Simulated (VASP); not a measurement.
# AlN (P6_3mc) in VASP: a series of runs

AlN is run at these levels: PBE; tasks: single point.

Program: VASP 6.6.1. These are calculated values, not measurements. Logs are shortened: lines on timing, memory, paths and dates and some standing lists are left out, and cuts for length are marked.

## Step 1: The cell of the first run

It takes space group P6_3mc (No. 186, hexagonal). Conventional cell: a = 3.018 Å, b = 3.018 Å, c = 4.978 Å, α = 90.00°, β = 90.00°, γ = 120.00°. Within 2.4 Å of Al (site symmetry 3m) lie 4 N at 1.83 to 1.92 Å. N (site symmetry 3m) has 4 Al at 1.83 to 1.92 Å within 2.4 Å.

## Step 2: Single point, PBE (strain -0.030 along x and y, +0.000 along z)

Input file INCAR:

```
PREC = Accurate
ENCUT = 600
EDIFF = 1E-6
ISMEAR = 0
SIGMA = 0.05
LREAL = False
LASPH = True
NELM = 120
ALGO = Normal
ISIF = 2
LWAVE = False
LCHARG = True
GGA = PE
LELF = True
LVHAR = True
NBANDS = 16
GGA_COMPAT = False
```

Input file KPOINTS:

```
regular mesh
0
Gamma
  12 12 6
```

Input file POSCAR:

```
AlN
1.0
    3.0176720870      0.0000000000      0.0000000000
   -1.5088360435      2.6133806877      0.0000000000
    0.0000000000      0.0000000000      4.9780000000
Al N
2 2
Direct
    0.3333333333      0.6666666667      0.0000000000
    0.6666666667      0.3333333333      0.5000000000
    0.3333333333      0.6666666667      0.3850000000
    0.6666666667      0.3333333333      0.8850000000
```

Potentials or basis: VASP PAW PBE potentials, release 64 (Al, N).

Launch:

```bash
$ cat potpaw_PBE.64/Al/POTCAR potpaw_PBE.64/N/POTCAR > POTCAR
$ mpirun -np 1 vasp_std > vasp.out
```

OUTCAR:

```text
PREC = Accurate
   ENCUT = 600
   EDIFF = 1E-6
   ISMEAR = 0
   LREAL = False
   LASPH = True
   NELM = 120
   ISIF = 2
   GGA = PE

 ion  position               nearest neighbor table
   1  0.333  0.667  0.000-   4 1.83   4 1.83   4 1.83   3 1.92   2 3.04   2 3.04   2 3.04   2 3.04
                             2 3.04   2 3.04
   2  0.667  0.333  0.500-   3 1.83   3 1.83   3 1.83   4 1.92   1 3.04   1 3.04   1 3.04   1 3.04
                             1 3.04   1 3.04
   3  0.333  0.667  0.385-   2 1.83   2 1.83   2 1.83   1 1.92
   4  0.667  0.333  0.885-   1 1.83   1 1.83   1 1.83   2 1.92

  LATTYP: Found a hexagonal cell.
 ALAT       =     3.0176720870
 C/A-ratio  =     1.6496159478

  Lattice vectors:

 A1 = (   3.0176720870,   0.0000000000,   0.0000000000)
 A2 = (  -1.5088360435,   2.6133806877,   0.0000000000)
 A3 = (   0.0000000000,   0.0000000000,   4.9780000000)

Analysis of symmetry for initial positions (statically):
=====================================================================
 Subroutine PRICEL returns:
 Original cell was already a primitive cell.

 Routine SETGRP: Setting up the symmetry group for a
 hexagonal supercell.

 Subroutine GETGRP returns: Found 12 space group operations
 (whereof  6 operations were pure point group operations)
 out of a pool of 24 trial point group operations.

The static configuration has the point symmetry C_3v.
 The point group associated with its full space group is C_6v.

Analysis of symmetry for dynamics (positions and initial velocities):
=====================================================================
 Subroutine PRICEL returns:
 Original cell was already a primitive cell.

 Routine SETGRP: Setting up the symmetry group for a
 hexagonal supercell.

 Subroutine GETGRP returns: Found 12 space group operations
 (whereof  6 operations were pure point group operations)
 out of a pool of 24 trial point group operations.

The dynamic configuration has the point symmetry C_3v.
 The point group associated with its full space group is C_6v.

 Subroutine INISYM returns: Found 12 space group operations
 (whereof  6 operations are pure point group operations),
 and found     1 'primitive' translations

----------------------------------------------------------------------------------------

                                     Primitive cell

  volume of cell :      39.2581

  direct lattice vectors                    reciprocal lattice vectors
     3.017672087  0.000000000  0.000000000     0.331381267  0.191323064  0.000000000
    -1.508836043  2.613380688  0.000000000     0.000000000  0.382646128  0.000000000
     0.000000000  0.000000000  4.978000000     0.000000000  0.000000000  0.200883889

  length of vectors
     3.017672087  3.017672087  4.978000000     0.382646128  0.382646128  0.200883889

  position of ions in fractional coordinates (direct lattice)
     0.333333333  0.666666667  0.000000000
     0.666666667  0.333333333  0.500000000
     0.333333333  0.666666667  0.385000000
     0.666666667  0.333333333  0.885000000

  ion indices of the primitive-cell ions
   primitive index   ion index
                 1           1
                 2           2
                 3           3
                 4           4

----------------------------------------------------------------------------------------

 KPOINTS: regular mesh

Automatic generation of k-mesh.
 Grid dimensions read from file:
 generate k-points for:   12   12    6

 Generating k-lattice:

  Cartesian coordinates                     Fractional coordinates (reciprocal lattice)
     0.027615106  0.015943589  0.000000000     0.083333333  0.000000000  0.000000000
     0.000000000  0.031887177  0.000000000     0.000000000  0.083333333  0.000000000
     0.000000000  0.000000000  0.033480648     0.000000000  0.000000000  0.166666667

  Length of vectors
     0.031887177  0.031887177  0.033480648

  Shift w.r.t. Gamma in fractional coordinates (k-lattice)
     0.000000000  0.000000000  0.000000000

 Subroutine IBZKPT returns following result:
 ===========================================

 Found     76 irreducible k-points:

 Following reciprocal coordinates:
            Coordinates               Weight
  0.000000  0.000000  0.000000      1.000000
  0.083333  0.000000  0.000000      6.000000
  0.166667  0.000000  0.000000      6.000000
  0.250000  0.000000  0.000000      6.000000
  0.333333  0.000000  0.000000      6.000000
  0.416667  0.000000  0.000000      6.000000
[... 16 lines left out ...]
  0.250000  0.000000  0.166667     12.000000
  0.333333  0.000000  0.166667     12.000000
 [... further k-points ...]
   k-points           NKPTS =     76   k-points in BZ     NKDIM =     76   number of bands    NBANDS=     16
   number of dos      NEDOS =    301   number of ions     NIONS =      4
   total plane-waves  NPLWV =  23040
   dimension x,y,z NGX =    24 NGY =   24 NGZ =   40
   dimension x,y,z NGXF=    48 NGYF=   48 NGZF=   80
   ions per type =               2   2
   NGX,Y,Z   is equivalent  to a cutoff of  13.22, 13.22, 13.36 a.u.
   NGXF,Y,Z  is equivalent  to a cutoff of  26.44, 26.44, 26.72 a.u.
 SYSTEM =  unknown system
   PREC   = accura    normal or accurate (medium, high low for compatibility)
   ISTART =      0    job   : 0-new  1-cont  2-samecut
   ICHARG =      2    charge: 1-file 2-atom 10-const
   ISPIN  =      1    spin polarized calculation?
   LNONCOLLINEAR =      F non collinear calculations
   LSORBIT =      F    spin-orbit coupling
   LASPH  =      T    aspherical Exc in radial PAW
   ENCUT  =  600.0 eV  44.10 Ry    6.64 a.u.   6.03  6.03  9.94*2*pi/ulx,y,z
   NELM   =    120;   NELMIN=  2; NELMDL= -5     # of ELM steps
   EDIFF  = 0.1E-05   stopping-criterion for ELM
   LREAL  =      F    real-space projection
   EDIFFG = 0.1E-04   stopping-criterion for IOM
   NSW    =      0    number of steps for IOM
   IBRION =     -1    ionic relax: 0-MD 1-quasi-New 2-CG
   NFREE  =      0    steps in history (QN), initial steepest desc. (CG)
   ISIF   =      2    stress and relaxation
   ISYM   =      2    0-nonsym 1-usesym 2-fastsym
   POTIM  = 0.5000    time-step for ionic-motion
   TEBEG  =    0.0;   TEEND  =   0.0 temperature during run
   PSTRESS=    0.0 pullay stress
   NELECT =      16.0000    total number of electrons
   NUPDOWN=      -1.0000    fix difference up-down
   EMIN   =  10.00;   EMAX   =-10.00  energy-range for DOS
   EFERMI =   0.00;   METHOD = LEGACY
   ISMEAR =     0;   SIGMA  =   0.05  broadening in eV -4-tet -1-fermi 0-gaus
   EFERMI_NEDOS =   21; number of points for ismear=-14 and -15
   IALGO  =     38    algorithm
   IMIX   =      4    mixing-type and parameters
     AMIX     =   0.40;   BMIX     =  1.00
     AMIX_MAG =   1.60;   BMIX_MAG =  1.00
  volume/ion in A,a.u.               =       9.81        66.23
  Fermi-wavevector in a.u.,A,eV,Ry     =   1.213775  2.293703 20.044789  1.473250
  Thomas-Fermi vector in A             =   2.349216
   LORBIT       =      0    0 simple, 1 ext, 2 COOP (PROOUT), +10 PAW based schemes
   GGA     = PE    functional components
   LHFCALC =     F    Hartree Fock is set to
   AEXX    =    0.0000 exact exchange contribution
   IVDW    =     0    specifies the selected vdW correction
   LEPSILON=     F    determine dielectric tensor
   LRPA    =     F    only Hartree local field effects (RPA)
 non-spin polarized calculation
 Gauss-broadening in eV      SIGMA  =   0.05
  energy-cutoff  :      600.00
  volume of cell :       39.26
 maximum number of plane-waves:      1332
   NGX = 13   NGY = 13   NGZ = 19

 number of electron      16.0000001 magnetization

 Free energy of the ion-electron system (eV)
  ---------------------------------------------------
  ext. energy  EPLUGINS =         0.00000000
  ---------------------------------------------------
  free energy    TOTEN  =       -29.55337492 eV

  energy without entropy =      -29.55337492  energy(sigma->0) =      -29.55337492

 E-fermi :   6.9401     XC(G=0): -11.1832

 val. band max:        6.6996826467   @ k =   0.0000   0.0000   0.0000
 cond. band min:      11.4817846452   @ k =   0.0000   0.0000   0.0000
 fundamental gap:      4.7821019985
 Fermi energy:         6.9401436255

 k-point     1 :       0.0000    0.0000    0.0000
  band No.  band energies     occupation
      1      -8.8078      2.00000
      2      -6.6042      2.00000
      3       0.4173      2.00000
      4       5.9659      2.00000
      5       5.9659      2.00000
      6       6.5474      2.00000
[... 8 lines left out ...]
     15      20.6413      0.00000
     16      20.6413      0.00000

 k-point     2 :       0.0833    0.0000    0.0000
  band No.  band energies     occupation
      1      -8.7101      2.00000
      2      -6.5438      2.00000
      3       0.5313      2.00000
      4       5.5340      2.00000
      5       5.8440      2.00000
      6       6.1357      2.00000
[... 8 lines left out ...]
     15      20.4207      0.00000
     16      20.7090      0.00000

 k-point     3 :       0.1667    0.0000    0.0000
  band No.  band energies     occupation
      1      -8.4252      2.00000
      2      -6.3768      2.00000
      3       0.8679      2.00000
      4       4.4724      2.00000
      5       5.2295      2.00000
      6       5.5594      2.00000
[... 8 lines left out ...]
     15      19.7064      0.00000
     16      20.1375      0.00000

 k-point     4 :       0.2500    0.0000    0.0000
  band No.  band energies     occupation
      1      -7.9802      2.00000
      2      -6.1493      2.00000
      3       1.4076      2.00000
      4       3.2185      2.00000
      5       4.2016      2.00000
      6       5.2331      2.00000
[... 8 lines left out ...]
     15      19.3186      0.00000
     16      20.8488      0.00000
[... 324 lines left out ...]
 k-point    22 :       0.1667    0.0000    0.1667
  band No.  band energies     occupation
      1      -8.3218      2.00000
      2      -6.5695      2.00000
      3       1.1940      2.00000
      4       4.5292      2.00000
      5       5.0062      2.00000
      6       5.6129      2.00000
[... 8 lines left out ...]
     15      19.8613      0.00000
     16      20.3561      0.00000

 k-point    23 :       0.2500    0.0000    0.1667
  band No.  band energies     occupation
      1      -7.8839      2.00000
      2      -6.3118      2.00000
      3       1.5942      2.00000
      4       3.3659      2.00000
      5       4.0273      2.00000
      6       5.2959      2.00000
[... 8 lines left out ...]
     15      19.6459      0.00000
     16      20.8905      0.00000

 k-point    24 :       0.3333    0.0000    0.1667
  band No.  band energies     occupation
      1      -7.3472      2.00000
      2      -6.0650      2.00000
      3       1.6793      2.00000
      4       2.6442      2.00000
      5       3.2367      2.00000
      6       5.0185      2.00000
[... 8 lines left out ...]
     15      19.6767      0.00000
     16      21.8828      0.00000

 [... further k-points ...]

------------------------ aborting loop because EDIFF is reached ----------------------------------------

  FORCE on cell =-STRESS in cart. coord.  units (eV):
  Direction    XX          YY          ZZ          XY          YZ          ZX
  --------------------------------------------------------------------------------------
  -------------------------------------------------------------------------------------
  Total        6.0658919      6.0658919      1.7435611      0.0000000      0.0000000      0.0000000
  in kB      247.5572396    247.5572396     71.1570836      0.0000000      0.0000000      0.0000000
  external PRESSURE =     188.7571876 kB  Pullay stress =       0.0000000 kB

 VOLUME and BASIS-vectors are now :
 -----------------------------------------------------------------------------
  energy-cutoff  :      600.00
  volume of cell :       39.26
      direct lattice vectors                 reciprocal lattice vectors
     3.017672087  0.000000000  0.000000000     0.331381267  0.191323064  0.000000000
    -1.508836043  2.613380688  0.000000000     0.000000000  0.382646128  0.000000000
     0.000000000  0.000000000  4.978000000     0.000000000  0.000000000  0.200883889

 POSITION                                       TOTAL-FORCE (eV/Angst)
 -----------------------------------------------------------------------------------
     -0.00000      1.74225      0.00000        -0.000000      0.000000      0.604599
      1.50884      0.87113      2.48900         0.000000      0.000000      0.604599
     -0.00000      1.74225      1.91653         0.000000     -0.000000     -0.604599
      1.50884      0.87113      4.40553        -0.000000     -0.000000     -0.604599
 -----------------------------------------------------------------------------------
    total drift:                               -0.000000      0.000000     -0.000163

  FREE ENERGIE OF THE ION-ELECTRON SYSTEM (eV)
  ---------------------------------------------------
  free  energy   TOTEN  =       -29.5533749241 eV

  energy  without entropy=      -29.5533749241  energy(sigma->0) =      -29.55337492
```

Run time: 67 s. Hardware: 1 thread of Intel Xeon 8481C, shared host; peak memory 0.18 GiB.

What came out:

```
Free energy            : -29.5534 eV
Pressure               : 18.9 GPa
Largest force          : 0.605 eV/Å
Band gap on the k mesh : 4.78 eV
```

Forces in eV/Å, atoms in the order of the input:
```
Al   0.000  0.000  0.605
Al   0.000  0.000  0.605
N    0.000  0.000 -0.605
N    0.000  0.000 -0.605
```

Stress tensor (GPa, compression positive):
```
24.76  0.00  0.00
 0.00 24.76  0.00
 0.00  0.00  7.12
```

Levels at points of the mesh, in eV from the valence-band top:
```tsv
k point	band 6	band 7	band 8	band 9	band 10	band 11
(0.00, 0.00, 0.00)	-0.15	-0.15	0.00	4.78	7.60	11.08
(0.50, 0.00, 0.00)	-2.00	-1.78	-0.68	5.84	6.27	8.78
(0.00, 0.00, 0.50)	-0.45	-0.45	-0.45	7.22	7.22	10.78
(0.50, 0.00, 0.50)	-1.42	-1.41	-1.41	5.50	5.50	9.64
```

Caveat: the cell differs from its parent crystal (strain -0.030 along x and y, +0.000 along z); the stress differs along the axes, from 7 to 25 GPa.

## Step 3: Single point, PBE (strain +0.015 along x and y, +0.030 along z)

Input file INCAR:

```
ALGO = Normal
EDIFF = 1E-6
ENCUT = 600
GGA = PE
GGA_COMPAT = False
ISIF = 2
ISMEAR = 0
LASPH = True
LCHARG = True
LELF = True
LREAL = False
LVHAR = True
LWAVE = False
NBANDS = 16
NELM = 120
PREC = Accurate
SIGMA = 0.05
```

Input file KPOINTS:

```
k-points
0
Gamma
  12 12 6
```

Input file POSCAR:

```
AlN
1.0
    3.1576671839      0.0000000000      0.0000000000
   -1.5788335919      2.7346199979      0.0000000000
    0.0000000000      0.0000000000      5.1273400000
Al N
2 2
Direct
    0.3333333333      0.6666666667      0.0000000000
    0.6666666667      0.3333333333      0.5000000000
    0.3333333333      0.6666666667      0.3850000000
    0.6666666667      0.3333333333      0.8850000000
```

Potentials or basis: VASP PAW PBE potentials, release 64 (Al, N).

Launch:

```bash
$ cat potpaw_PBE.64/Al/POTCAR potpaw_PBE.64/N/POTCAR > POTCAR
$ mpirun -np 1 vasp_std > vasp.out
```

It took 56 s on 1 thread of Intel Xeon 8481C, shared host; peak memory 0.2 GiB.

The run converged. Its results:

```yaml
Free_energy: -29.7323 eV
Pressure: -7.2 GPa
Largest_force: 0.284 eV/Å
Band_gap_on_the_k_mesh: 3.68 eV
```

Forces in eV/Å, atoms in the order of the input:
```
Al   0.000  0.000  0.284
Al   0.000  0.000  0.284
N    0.000  0.000 -0.284
N    0.000  0.000 -0.284
```

Stress tensor (GPa, compression positive):
```
 -5.43   0.00   0.00
  0.00  -5.43   0.00
  0.00   0.00 -10.63
```

Levels at points of the mesh, in eV from the valence-band top:
| k point | band 6 | band 7 | band 8 | band 9 | band 10 | band 11 |
| --- | --- | --- | --- | --- | --- | --- |
| (0.00, 0.00, 0.00) | -0.22 | -0.22 | 0.00 | 3.68 | 6.28 | 10.10 |
| (0.50, 0.00, 0.00) | -1.99 | -1.66 | -0.72 | 5.61 | 5.68 | 7.66 |
| (0.00, 0.00, 0.50) | -0.53 | -0.53 | -0.53 | 6.02 | 6.02 | 9.78 |
| (0.50, 0.00, 0.50) | -1.42 | -1.33 | -1.33 | 5.07 | 5.07 | 8.83 |

Caveat: the cell differs from its parent crystal (strain +0.015 along x and y, +0.030 along z); the stress differs along the axes, from -11 to -5 GPa. A k mesh can miss the band edges.

## Step 4: Single point, PBE (strain -0.030 along x and y, +0.015 along z)

Input file INCAR:

```
SYSTEM = AlN
PREC     = Accurate       ! precision mode
ENCUT    = 600            ! plane-wave cutoff, eV
EDIFF    = 1E-6           ! SCF threshold, eV
ISMEAR   = 0              ! smearing method
SIGMA    = 0.05           ! smearing width, eV
LREAL    = .FALSE.        ! projectors in reciprocal space
LASPH    = .TRUE.         ! aspherical terms in the spheres
NELM     = 120            ! most SCF steps
ALGO     = Normal         ! electronic algorithm
ISIF     = 2              ! what is computed and relaxed
LWAVE    = .FALSE.        ! write WAVECAR
LCHARG   = .FALSE.        ! write CHGCAR
GGA      = PE             ! functional
NBANDS   = 16             ! bands
GGA_COMPAT= .FALSE.
```

Input file KPOINTS:

```
regular mesh
0
G
  12 12 6
  0 0 0
```

Input file POSCAR:

```
AlN
1.0
    3.0176720870      0.0000000000      0.0000000000
   -1.5088360435      2.6133806877      0.0000000000
    0.0000000000      0.0000000000      5.0526700000
Al N
2 2
Direct
    0.3333333333      0.6666666667      0.0000000000
    0.6666666667      0.3333333333      0.5000000000
    0.3333333333      0.6666666667      0.3850000000
    0.6666666667      0.3333333333      0.8850000000
```

Launch:

```bash
$ cat potpaw_PBE.64/Al/POTCAR potpaw_PBE.64/N/POTCAR > POTCAR
$ mpirun -np 1 vasp_std > vasp.out
```

It took 30 s on 1 thread of Intel Xeon (Emerald Rapids), shared host; peak memory 0.19 GiB.

The run converged. Its results:

```yaml
Free_energy: -29.5675 eV
Pressure: 15.6 GPa
Largest_force: 0.734 eV/Å
Band_gap_on_the_k_mesh: 4.66 eV
```

Forces on the atoms (eV/Å):
```
Al   0.000  0.000  0.734
Al   0.000  0.000  0.734
N    0.000  0.000 -0.734
N    0.000  0.000 -0.734
```

Stress tensor (GPa, compression positive):
```
23.29  0.00  0.00
 0.00 23.29  0.00
 0.00  0.00  0.27
```

Levels at points of the mesh, in eV from the valence-band top:
```csv
k point,band 4,band 5,band 6,band 7,band 8,band 9,band 10,band 11,band 12,band 13
"(0.00, 0.00, 0.00)",-0.61,-0.61,-0.07,-0.07,0.00,4.66,7.67,10.93,12.06,12.06
"(0.50, 0.00, 0.00)",-4.33,-3.28,-1.87,-1.69,-0.63,5.77,6.35,8.69,10.60,11.51
"(0.00, 0.00, 0.50)",-3.47,-0.35,-0.35,-0.35,-0.35,7.20,7.20,10.66,10.66,12.38
"(0.50, 0.00, 0.50)",-5.64,-1.38,-1.38,-1.31,-1.31,5.45,5.45,9.60,9.60,12.30
```

Caveat: the cell differs from its parent crystal (strain -0.030 along x and y, +0.015 along z); the stress differs along the axes, from 0 to 23 GPa. A k mesh can miss the band edges.

## Step 5: Summary

| cell | gap on the mesh (eV) | pressure (GPa) | largest force (eV/Å) |
| --- | --- | --- | --- |
| a = 3.018, b = 3.018, c = 4.978 Å, angles 90.0, 90.0, 120.0°, 4 atoms | 4.78 | 18.9 | 0.60 |
| a = 3.158, b = 3.158, c = 5.127 Å, angles 90.0, 90.0, 120.0°, 4 atoms | 3.68 | -7.2 | 0.28 |
| a = 3.018, b = 3.018, c = 5.053 Å, angles 90.0, 90.0, 120.0°, 4 atoms | 4.66 | 15.6 | 0.73 |

Alike in all rows: task single point; level PBE; potentials or basis VASP PAW PBE potentials, release 64 (Al, N); no spin polarisation; k mesh 12 × 12 × 6; cutoff (eV) 600; smearing gaussian 0.05 eV.

Caveats: the stress differs along the axes, from 7 to 25 GPa (at least some runs); the stress differs along the axes, from -11 to -5 GPa (at least some runs); the stress differs along the axes, from 0 to 23 GPa (at least some runs).

Total energies depend on the potentials used, so only differences within one code and one set of settings carry meaning.
